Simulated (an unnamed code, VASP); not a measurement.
# Zr2Br3Cl in VASP and in the unnamed code

```
CELL_PARAMETERS angstrom
6.47370 0.00000 0.00000
-3.23685 5.60639 0.00000
0.00000 0.00000 4.28674
ATOMIC_POSITIONS crystal
Zr 0.33333 0.66667 0.00000
Zr 0.66667 0.33333 0.00000
Br 0.50000 0.00000 0.50000
Br 0.50000 0.50000 0.50000
Br 0.00000 0.50000 0.50000
Cl 0.00000 0.00000 0.00000
```

Change from the starting cell: species swapped into the NdB2Rh3 type (P6/mmm, No. 191).

Alike in both runs: functional PBE; k mesh 6 × 6 × 10; occupations gaussian, width 0.1 eV; collinear spin.

The unnamed code relaxed the structure, and its values are those at the end. VASP's run is a single point on that final structure, the one shown.

|  | VASP | unnamed code |
| --- | --- | --- |
| version | VASP 6.6.1 | unnamed code |
| potentials or method | VASP PAW PBE potentials, release 64 (Zr_sv, Br, Cl) | scalar-relativistic, plane waves, PAW |
| plane-wave cutoff (eV) | 520 | 420 |
| valence electrons in the cell | 52 | 52 |

VASP gave:

- gap on the k mesh at the Fermi level (eV): none
- pressure (GPa): 0.0
- net moment per atom (μB): 0.48
- size of the moment on the site where the two differ most (μB): 0.96

Q: Estimate the unnamed code's values.

A: gap on the k mesh at the Fermi level (eV): none; pressure (GPa): 0.0; net moment per atom (μB): 0.49; size of the moment on the site where the two differ most (μB): 0.88.

Site moments also hang on the region over which each program counts them. A gap of «none» marks a metal or a gap that the smearing closes.

Time and hardware:

- unnamed code: 124 s of wall time on 1 thread of an Intel Xeon 6975P-C (Granite Rapids), started by `dft run input.yaml --threads 1 --pin off --max-ram 2560MiB --backend cpu --events-out ev --progress --plain --runs-dir out`.

Each time is that of a single run on a host shared with other jobs, which can slow it. The unnamed code's time covers its whole relaxation, of 6 steps. The unnamed code was a development build.
